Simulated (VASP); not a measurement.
# Au: relaxation of cell and atoms with PBEsol

The system is Au.

```xyz
1
Lattice="0.0000 2.0350 2.0350 2.0350 0.0000 2.0350 2.0350 2.0350 0.0000" Properties=species:S:1:pos:R:3 pbc="T T T"
Au    0.0000    0.0000    0.0000
```

```json
{"Program": "VASP 6.6.1", "Task": "relaxation of cell and atoms", "Functional": "PBEsol", "Potentials or basis": "VASP PAW PBE potentials, release 64 (Au)", "Cutoff": "500 eV", "k mesh": "9 × 9 × 9", "Occupations": "fermi-dirac, width 0.05 eV", "Spin": "no spin polarisation", "Target pressure": "40 GPa", "Dipole correction": "no", "Further INCAR settings": "ALGO = Normal; EDIFF = 1e-07; IBRION = 2; EDIFFG = -0.02; NSW = 50; ISIF = 3"}
```

| Property | Result |
| --- | --- |
| Relaxed volume | 14.63 Å³/atom |
| Relaxed cell | a = 2.745 Å, b = 2.745 Å, c = 2.745 Å, α = 60.00°, β = 60.00°, γ = 60.00° |
| Space group after relaxing (to 0.1 Å) | Fm-3m (No. 225) |
| Energy change on relaxing (the run minimises the enthalpy) | +250.0 meV/atom |
| Ionic steps | 5 |
| Pressure after relaxing | 40.2 GPa |
| Band gap on the k mesh | zero (an odd number of electrons rules out a gap without spin polarisation) |

The path:
```
step  energy change (eV)  largest force (eV/Å)  pressure (GPa)  volume (Å³)
   1              0.0000                0.0000            1.36        16.85
   2              9.2893                0.0000          715.19         8.76
   3              0.1624                0.0000           30.55        15.03
   4              0.1977                0.0000           34.55        14.85
   5              0.2500                0.0000           40.15        14.63
```

Final structure:
```yaml
crystal:
  lattice:
    - [0.00000, 1.94114, 1.94114]
    - [1.94114, 0.00000, 1.94114]
    - [1.94114, 1.94114, 0.00000]
  atoms:
    - { symbol: Au, position: [0.00000, 0.00000, 0.00000] }
```

Levels at points of the mesh, in eV from the Fermi level:
```csv
k point,band 4,band 5,band 6,band 7,band 8,band 9
"(0.00, 0.00, 0.00)",-5.29,-3.29,-3.29,14.48,19.36,19.36
```

Wall time 42 s on 1 thread of Intel Xeon 8259CL, with other jobs on the host, peak memory 0.16 GiB.

Caveat: the cell is relaxed towards a set pressure, so the run minimises the enthalpy, not the energy; the PAW data sets were made with another functional, which shifts forces and pressure a little; spin-orbit coupling is left out, which moves the levels of the heavy elements.
